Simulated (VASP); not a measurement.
BaF2, 3 atoms in the cell. The structure is tetragonal, space group I4mm (No. 107). Conventional cell: a = 4.384 Å, b = 4.384 Å, c = 6.200 Å, α = 90.00°, β = 90.00°, γ = 90.00°. Within 3.2 Å of Ba (site symmetry 4mm) lie 8 F at 2.45 to 2.97 Å. Within 3.2 Å of F (site symmetry 2mm) lie 4 Ba at 2.45 to 2.97 Å and 6 F at 3.10 Å.  This cell differs from its parent crystal: atom 1 (Ba) moved by (+0.000, -0.450) A along [1 1 0] and z.

- Program: VASP 6.6.1
- Task: single point
- Functional: PBE
- Potentials or basis: VASP PAW PBE potentials, release 64 (Ba_sv, F)
- Cutoff: 600 eV
- k mesh: 6 × 6 × 6
- Occupations: gaussian, width 0.05 eV
- Spin: no spin polarisation
- Dipole correction: no
- Further INCAR settings: ALGO = Normal; EDIFF = 1e-06; NBANDS = 19

Potentials or basis: VASP PAW PBE potentials, release 64 (Ba_sv, F).

Run with:

```sh
$ cat potpaw_PBE.64/Ba_sv/POTCAR potpaw_PBE.64/F/POTCAR > POTCAR
$ mpirun -np 1 vasp_std > vasp.out
```

Hardware: 1 thread of Intel Xeon 8259CL (shared host).

Question: How long does it take, and how much memory?

Answer: Wall time 34 s on 1 thread of Intel Xeon 8259CL (shared host), peak memory 0.22 GiB. Counts: scf iterations 14, k points 30.
